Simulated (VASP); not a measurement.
Set up this calculation in VASP 6.6.1, as the native input.

* Task: single point
* Functional: PBE
* Potentials or basis: VASP PAW PBE potentials, release 64 (Zn, O)
* Cutoff: 600 eV
* k mesh: 4 × 4 × 4
* Occupations: gaussian, width 0.1 eV
* Spin: no spin polarisation
* Dipole correction: no
* Further INCAR settings: ALGO = Normal; EDIFF = 1e-06; NBANDS = 42

The structure of Zn5O lies in POSCAR:

```
Zn5O
1.0
    0.0000000000      3.3788621100      3.3788621100
    3.3788621100      0.0000000000      3.3788621100
    3.3788621100      3.3788621100      0.0000000000
Zn O
5 1
Direct
    0.2500000000      0.2500000000      0.2500000000
    0.1283094900      0.6238968400      0.6238968400
    0.6238968400      0.6238968400      0.6238968400
    0.6238968400      0.6238968400      0.1283094900
    0.6238968400      0.1283094900      0.6238968400
    0.0000000000      0.0000000000      0.0000000000
```

The cell was generated, and may not be a known phase.

The input as run:

INCAR

```
PREC = Accurate ; ENCUT = 600
EDIFF = 1E-6 ; ISMEAR = 0
SIGMA = 0.1 ; LREAL = F
LASPH = T ; NELM = 120
ALGO = Normal ; ISIF = 2
LWAVE = F ; LCHARG = F
GGA = PE ; NBANDS = 42
GGA_COMPAT = F
```

KPOINTS

```
regular mesh
0
Gamma
  4 4 4
```

Potentials or basis: VASP PAW PBE potentials, release 64 (Zn, O).

The run is started by

```bash
$ cat potpaw_PBE.64/Zn/POTCAR potpaw_PBE.64/O/POTCAR > POTCAR
$ mpirun -np 1 vasp_std > vasp.out
```

It gave:

```json
{
  "Pressure": "16.0 GPa",
  "Largest force": "0.582 eV/Å",
  "Band gap on the k mesh": "zero (bands 33 and 34 overlap by 0.65 eV)"
}
```

Caveat: the k points lie up to 0.40 Å⁻¹ apart, too coarse for converged energies and pressures of a metal; semilocal functionals underestimate gaps, and a narrow one can read as zero.

It took 25 s on 1 thread of Intel Xeon 8481C (shared host), peak memory 0.24 GiB.
